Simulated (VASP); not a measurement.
# WS2 in VASP: settings compared, part 2 of 2

VASP 6.6.1. The steps go on from the part before.

### 4 Relaxation of cell and atoms, LDA

This run uses another cell than the first one, of 49.59 Å³/atom, 0.953 times its volume.

File INCAR:

```
SYSTEM = WS2
  ALGO = Normal
  EDIFF = 1E-6
  EDIFFG = -0.01
  ENCUT = 600
  IBRION = 2
  ISIF = 3
  ISMEAR = -1
  LASPH = .True.
  LCHARG = .False.
  LREAL = .False.
  LWAVE = .False.
  NELM = 80
  NSW = 60
  PREC = Accurate
  SIGMA = 0.05
```

File KPOINTS:

```
k-points
0
Gamma
  10 10 2
  0 0 0
```

File POSCAR:

```
WS2
1.0
    3.1835163552      0.0000000000      0.0000000000
   -1.5917581776      2.7570060369      0.0000000000
    0.0000000000      0.0000000000     16.9505778900
W S
1 2
Direct
    0.0000000000      0.0000000000      0.0000000000
    0.3333333333      0.6666666667      0.0920005100
    0.3333333333      0.6666666667      0.9079994900
```

Potentials or basis: VASP PAW LDA potentials, release 64 (W_sv, S).

Started as:

```console
$ cat potpaw_LDA.64/W_sv/POTCAR potpaw_LDA.64/S/POTCAR > POTCAR
$ mpirun -np 1 vasp_std > vasp.out
```

OUTCAR:

```text
SYSTEM = WS2
   EDIFF = 1E-6
   EDIFFG = -0.01
   ENCUT = 600
   IBRION = 2
   ISIF = 3
   ISMEAR = -1
   LASPH = .True.
   LREAL = .False.
   NELM = 80
   NSW = 60
   PREC = Accurate

 ion  position               nearest neighbor table
   1  0.000  0.000  0.000-   2 2.41   3 2.41   2 2.41   3 2.41   2 2.41   3 2.41
   2  0.333  0.667  0.092-   1 2.41   1 2.41   1 2.41
   3  0.333  0.667  0.908-   1 2.41   1 2.41   1 2.41

  LATTYP: Found a hexagonal cell.
 ALAT       =     3.1835163552
 C/A-ratio  =     5.3244827413

  Lattice vectors:

 A1 = (   3.1835163552,   0.0000000000,   0.0000000000)
 A2 = (  -1.5917581776,   2.7570060369,   0.0000000000)
 A3 = (   0.0000000000,   0.0000000000,  16.9505778900)

Analysis of symmetry for initial positions (statically):
=====================================================================
 Subroutine PRICEL returns:
 Original cell was already a primitive cell.

 Routine SETGRP: Setting up the symmetry group for a
 hexagonal supercell.

 Subroutine GETGRP returns: Found 12 space group operations
 (whereof 12 operations were pure point group operations)
 out of a pool of 24 trial point group operations.

The static configuration has the point symmetry D_3h.

Analysis of symmetry for dynamics (positions and initial velocities):
=====================================================================
 Subroutine PRICEL returns:
 Original cell was already a primitive cell.

 Routine SETGRP: Setting up the symmetry group for a
 hexagonal supercell.

 Subroutine GETGRP returns: Found 12 space group operations
 (whereof 12 operations were pure point group operations)
 out of a pool of 24 trial point group operations.

The dynamic configuration has the point symmetry D_3h.

 Subroutine INISYM returns: Found 12 space group operations
 (whereof 12 operations are pure point group operations),
 and found     1 'primitive' translations
[... 119 lines left out ...]
  Fermi-wavevector in a.u.,A,eV,Ry     =   0.915285  1.729637 11.398226  0.837746
  Thomas-Fermi vector in A             =   2.040009
   LORBIT       =      0    0 simple, 1 ext, 2 COOP (PROOUT), +10 PAW based schemes
   GGA     = CA    functional components
   LHFCALC =     F    Hartree Fock is set to
   AEXX    =    0.0000 exact exchange contribution
   IVDW    =     0    specifies the selected vdW correction
   LEPSILON=     F    determine dielectric tensor
   LRPA    =     F    only Hartree local field effects (RPA)
 conjugate gradient relaxation of ions
 non-spin polarized calculation
  energy-cutoff  :      600.00
  volume of cell :      148.77
 maximum number of plane-waves:      5005
 NGX is ok and might be reduce to    28
   NGX = 13   NGY = 13   NGZ = 67

--------------------------------------- Ionic step        1  -------------------------------------------

 number of electron      25.9999999 magnetization

 Free energy of the ion-electron system (eV)
  ---------------------------------------------------
  ext. energy  EPLUGINS =         0.00000000
  ---------------------------------------------------
  free energy    TOTEN  =       -26.11737448 eV

  energy without entropy =      -26.11737448  energy(sigma->0) =      -26.11737448

------------------------ aborting loop because EDIFF is reached ----------------------------------------

  FORCE on cell =-STRESS in cart. coord.  units (eV):
  Direction    XX          YY          ZZ          XY          YZ          ZX
  --------------------------------------------------------------------------------------
  -------------------------------------------------------------------------------------
  Total       -2.1274990     -2.1274990     -1.1296119      0.0000000      0.0000000      0.0000000
  in kB      -22.9113482    -22.9113482    -12.1649560      0.0000000      0.0000000      0.0000000
  external PRESSURE =     -19.3292175 kB  Pullay stress =       0.0000000 kB
[... 172 lines left out ...]
--------------------------------------- Ionic step        6  -------------------------------------------

 number of electron      26.0000002 magnetization

 Free energy of the ion-electron system (eV)
  ---------------------------------------------------
  ext. energy  EPLUGINS =         0.00000000
  ---------------------------------------------------
  free energy    TOTEN  =       -26.15421152 eV

  energy without entropy =      -26.15421152  energy(sigma->0) =      -26.15421152

 E-fermi :  -0.2652     XC(G=0):  -4.6656

 val. band max:       -1.4290164211   @ k =   0.0000   0.0000   0.5000
 cond. band min:       0.8466113506   @ k =   0.2000   0.1000   0.0000
 fundamental gap:      2.2756277716
 Fermi energy:        -0.2652288773

 k-point     1 :       0.0000    0.0000    0.0000
  band No.  band energies     occupation
      1     -74.7209      2.00000
      2     -39.2820      2.00000
      3     -39.0617      2.00000
      4     -39.0617      2.00000
      5     -16.1578      2.00000
      6     -14.4264      2.00000
[... 457 lines left out ...]
      4     -39.1802      2.00000
      5     -13.8390      2.00000
      6     -13.6224      2.00000
[... 9 lines left out ...]
     16       2.9159      0.00000
     17       3.3660      0.00000

 [... further k-points ...]
[... 5 lines left out ...]
  --------------------------------------------------------------------------------------
  -------------------------------------------------------------------------------------
  Total        0.0028097      0.0028097     -0.0015368     -0.0000000      0.0000000      0.0000000
  in kB        0.0313156      0.0313156     -0.0171286     -0.0000000      0.0000000      0.0000000
  external PRESSURE =       0.0151675 kB  Pullay stress =       0.0000000 kB
[... 18 lines left out ...]
  FREE ENERGIE OF THE ION-ELECTRON SYSTEM (eV)
  ---------------------------------------------------
  free  energy   TOTEN  =       -26.1542115183 eV

  energy  without entropy=      -26.1542115182  energy(sigma->0) =      -26.15421152

 reached required accuracy - stopping structural energy minimisation
```

OSZICAR:

```text
N       E                     dE             d eps       ncg     rms          rms(c)
DAV:   1     0.191283670618E+03    0.19128E+03   -0.13179E+04  1160   0.145E+03
DAV:   2    -0.126501305089E+02   -0.20393E+03   -0.19969E+03  1244   0.312E+02
DAV:   3    -0.272680532305E+02   -0.14618E+02   -0.14552E+02  1325   0.795E+01
DAV:   4    -0.275214799737E+02   -0.25343E+00   -0.25291E+00  1297   0.118E+01
[... 81 lines left out ...]
DAV:   6    -0.261541800461E+02   -0.61899E-05   -0.36864E-06  1140   0.133E-02    0.591E-03
DAV:   7    -0.261541914716E+02   -0.11426E-04   -0.17561E-06   878   0.636E-03    0.319E-03
DAV:   8    -0.261542003166E+02   -0.88450E-05   -0.10179E-06   911   0.464E-03    0.105E-03
DAV:   9    -0.261542110019E+02   -0.10685E-04   -0.29726E-06   938   0.494E-03    0.109E-03
DAV:  10    -0.261542115183E+02   -0.51640E-06   -0.46822E-08   669   0.116E-03
   6 F= -.26154212E+02 E0= -.26154212E+02  d E =-.572295E-02
```

CONTCAR:

```text
WS2
   1.00000000000000
     3.1283916756554353    0.0000000000000000    0.0000000000000000
    -1.5641958378277177    2.7092666640423628   -0.0000000000000000
    -0.0000000000000000    0.0000000000000000   16.9607234908074780
  W               S
     1     2
Direct
     1.0000000000000000    0.0000000000000000    0.0000000000000000
     0.3333333332999970    0.6666666667000030    0.0920677840283383
     0.3333333332999970    0.6666666667000030    0.9079322159716617

  0.00000000E+00  0.00000000E+00  0.00000000E+00
  0.00000000E+00  0.00000000E+00  0.00000000E+00
  0.00000000E+00  0.00000000E+00  0.00000000E+00
```

It took 6.7 min on 1 thread of AMD EPYC 7R13 (Zen 3), shared host; peak memory 0.28 GiB.

What came out:

| Quantity | Value |
| --- | --- |
| Free energy | -26.1542 eV |
| Relaxed cell | a = 3.128 Å, b = 3.128 Å, c = 16.961 Å, α = 90.00°, β = 90.00°, γ = 120.00° |
| Space group after relaxing (to 0.05 Å) | P-6m2 (No. 187) |
| Energy gained by relaxing | 12.3 meV/atom |
| Ionic steps | 6 |
| Band gap on the k mesh | 2.28 eV, indirect (least direct gap 2.35 eV) |

Forces in eV/Å, atoms in the order of the input:
```
W    0.000  0.000  0.000
S    0.000  0.000  0.003
S    0.000  0.000 -0.003
```

Step by step:
```csv
step,energy change (eV),largest force (eV/Å),pressure (GPa),volume (Å³)
1,0.0000,0.3591,-1.93,148.77
2,0.0977,1.5688,4.77,136.25
3,-0.0311,0.2193,0.00,144.49
4,-0.0311,0.2315,0.03,144.40
5,-0.0365,0.0484,0.00,143.60
6,-0.0368,0.0028,0.00,143.75
```

Final structure:
```
W S
1.0
     3.12839    0.00000    0.00000
    -1.56420    2.70927    0.00000
     0.00000    0.00000   16.96072
W S
1 2
Direct
  0.00000 0.00000 0.00000
  0.33333 0.66667 0.09207
  0.33333 0.66667 0.90793
```

Caveat: spin-orbit coupling is left out, which moves the levels of the heavy elements.

### 5 Overview

| task | level | potentials or basis | cell | cutoff (eV) | gap on the mesh (eV) | largest force (eV/Å) |
| --- | --- | --- | --- | --- | --- | --- |
| single point | BLYP | VASP PAW PBE potentials, release 64 (W_sv, S) | a = 3.261, b = 3.261, c = 16.952 Å, angles 90.0, 90.0, 120.0°, 3 atoms | 520 | 1.64 | 0.03 |
| single point | r2SCAN | VASP PAW PBE potentials, release 64 (W_sv, S) | a = 3.181, b = 3.181, c = 16.951 Å, angles 90.0, 90.0, 120.0°, 3 atoms | 520 | 2.12 | 0.02 |
| relaxation of cell and atoms | LDA | VASP PAW LDA potentials, release 64 (W_sv, S) | relaxed from a = 3.184, b = 3.184, c = 16.951 Å, angles 90.0, 90.0, 120.0°, 3 atoms | 600 | 2.28 | - |

Alike in all rows: no spin polarisation; k mesh 10 × 10 × 2; smearing fermi-dirac 0.05 eV.

Caveats: spin-orbit coupling is left out, which moves the levels of the heavy elements; the PAW data sets were made with another functional, which shifts forces and pressure a little (some runs).

Total energies depend on the potentials used, so only differences within one code and one set of settings carry meaning.
